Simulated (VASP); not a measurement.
Input of a VASP 6.6.1 run:

Contents of INCAR:

```
PREC = Accurate ; ENCUT = 500
EDIFF = 1E-6 ; ISMEAR = -1
SIGMA = 0.05 ; LREAL = False
LASPH = True ; NELM = 120
ALGO = Normal ; ISIF = 2
LWAVE = False ; LCHARG = False
GGA = PS ; NBANDS = 11
GGA_COMPAT = False
```

Contents of KPOINTS:

```
regular mesh
0
Gamma
  8 8 8
```

Contents of POSCAR:

```
AlAs
1.0
    0.0000000000      2.8676463766      2.8676463766
    2.8676463766      0.0000000000      2.8676463766
    2.8676463766      2.8676463766      0.0000000000
As Al
1 1
Direct
    0.7500000000      0.7500000000      0.7500000000
    0.0000000000      0.0000000000      0.0000000000
```

Potentials or basis: VASP PAW PBE potentials, release 64 (As, Al).

Command:

```sh
$ cat potpaw_PBE.64/As/POTCAR potpaw_PBE.64/Al/POTCAR > POTCAR
$ mpirun -np 1 vasp_std > vasp.out
```

(1) What does it give for the pressure?

(2) Estimate the band gap on the k mesh.

Answers

(1) -1.9 GPa.

(2) 1.38 eV, indirect (least direct gap 1.68 eV).

Caveat: the PAW data sets were made with another functional, which shifts forces and pressure a little.

The PBEsol single point behind this (2 atoms in its input) took 17 s of wall time on one MPI rank of Intel Xeon Platinum 8488C (Sapphire Rapids). The host was shared with other jobs, which can slow a run.
